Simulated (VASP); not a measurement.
Input of a VASP 6.6.1 run:

INCAR

```
SYSTEM = ZnSe
PREC = Accurate ; ENCUT = 500
EDIFF = 1E-6 ; ISMEAR = 0
SIGMA = 0.01 ; LREAL = .False.
LASPH = .True. ; NELM = 200
ALGO = Normal ; ISIF = 2
LWAVE = .False. ; LCHARG = .False.
LDAU = .True. ; LDAUTYPE = 2
LDAUL = 2 -1 ; LDAUU = 3.5 0
LDAUJ = 0 0 ; LDAUPRINT = 1
GGA = CA ; NBANDS = 16
GGA_COMPAT = .False.
```

The input KPOINTS:

```
regular mesh
0
Gamma
  4 4 4
  0 0 0
```

Contents of POSCAR:

```
ZnSe
1.0
    0.0000000000      2.8338000000      2.8338000000
    2.8338000000      0.0000000000      2.8338000000
    2.8338000000      2.8338000000      0.0000000000
Zn Se
1 1
Direct
    0.0010100000      0.9968600000      0.0013900000
    0.2563330644      0.2475669356      0.2457269356
```

Potentials or basis: VASP PAW LDA potentials, release 64 (Zn, Se).

The run is started by

```bash
$ cat potpaw_LDA.64/Zn/POTCAR potpaw_LDA.64/Se/POTCAR > POTCAR
$ mpirun -np 1 vasp_std > vasp.out
```

Q: Predict the largest force.

A: 0.113 eV/Å.

Q: What does it give for the band gap on the k mesh?

A: 1.20 eV.

Q: Estimate the pressure.

A: -3.5 GPa.

Forces on the atoms (eV/Å):
```
Zn  -0.072 -0.001  0.088
Se   0.072  0.001 -0.088
```

Caveat: the k points lie up to 0.48 Å⁻¹ apart.

Timing: the LDA+U single point behind this (2 atoms in its input) took 18 s of wall time on one MPI rank of Intel Xeon 8481C. The host was shared with other jobs.
